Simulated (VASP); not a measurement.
Set up this calculation in VASP 6.6.1, as the native input.

```
Task                   : single point
Functional             : PBE
Potentials or basis    : VASP PAW PBE potentials, release 64 (Ga_d, As)
Cutoff                 : 400 eV
k mesh                 : 2 × 2 × 2, shifted
Occupations            : fermi-dirac, width 0.02 eV
Spin                   : no spin polarisation
Dipole correction      : no
Further INCAR settings : LREAL = Auto; ALGO = Normal; EDIFF = 1e-06; NBANDS = 86; ISYM = -1
```

The structure of GaAs lies in POSCAR:

```
GaAs
1.0
   -5.6537000000      5.6537000000      0.0000000000
    0.0000000000      5.6537000000     -5.6537000000
   -5.6537000000      0.0000000000     -5.6537000000
Ga As
8 8
Direct
    0.0002144613      0.5002109238      0.5001090436
    0.0016567911     -0.0044218830      0.5051875763
   -0.0031882661      0.5069548260     -0.0061703840
    0.0028181545      0.0017569026     -0.0023858712
    0.5020511347      0.4940593770      0.4983555017
    0.5004854343     -0.0103258928      0.5013139183
    0.4972747051      0.5002994499     -0.0004179564
    0.4952573536      0.0040793640      0.0020014327
    0.3741138546      0.8733228682      0.3751936785
    0.3742564162      0.3771400145      0.3759646780
    0.3729820295      0.8777249412      0.8827536834
    0.3798508941      0.3780168739      0.8723814493
    0.8733153510      0.8747243398      0.3709149760
    0.8784495994      0.3750891452      0.3695074907
    0.8787997241      0.8742863965      0.8744662787
    0.8714245538      0.3765696800      0.8806853919
```

This cell differs from its parent crystal: dynamics (nve) at 200 K, volume x 1.0, from the last frame before.

These files were run (other wordings do the same):

INCAR

```
SYSTEM = GaAs
  PREC = Accurate
  ENCUT = 400
  EDIFF = 1E-6
  ISMEAR = -1
  SIGMA = 0.02
  LREAL = Auto
  LASPH = .True.
  NELM = 120
  ALGO = Normal
  ISIF = 2
  LWAVE = .False.
  LCHARG = .True.
  GGA = PE
  LELF = .True.
  LVHAR = .True.
  NBANDS = 86
  GGA_COMPAT = .False.
  ISYM = -1
```

KPOINTS

```
explicit points
4
Reciprocal
  0.25000000   0.25000000   0.25000000 2
  0.25000000   0.25000000   0.75000000 2
  0.25000000   0.75000000   0.25000000 2
  0.25000000   0.75000000   0.75000000 2
```

Potentials or basis: VASP PAW PBE potentials, release 64 (Ga_d, As).

Launch:

```bash
$ cat potpaw_PBE.64/Ga_d/POTCAR potpaw_PBE.64/As/POTCAR > POTCAR
$ mpirun -np 1 vasp_std > vasp.out
```

It gave:

The pressure is 3.4 GPa and the largest force is 0.722 eV/Å. The band gap on the k mesh is 1.33 eV.

Caveat: the cell stands under pressure; the atoms stand as in a frame of molecular dynamics; a shifted mesh leaves out Γ, where band edges can lie.

Wall time 3.4 min on 1 thread of Intel(R) Xeon(R) Platinum 8488C (Sapphire Rapids), on a shared host, peak memory 0.38 GiB.
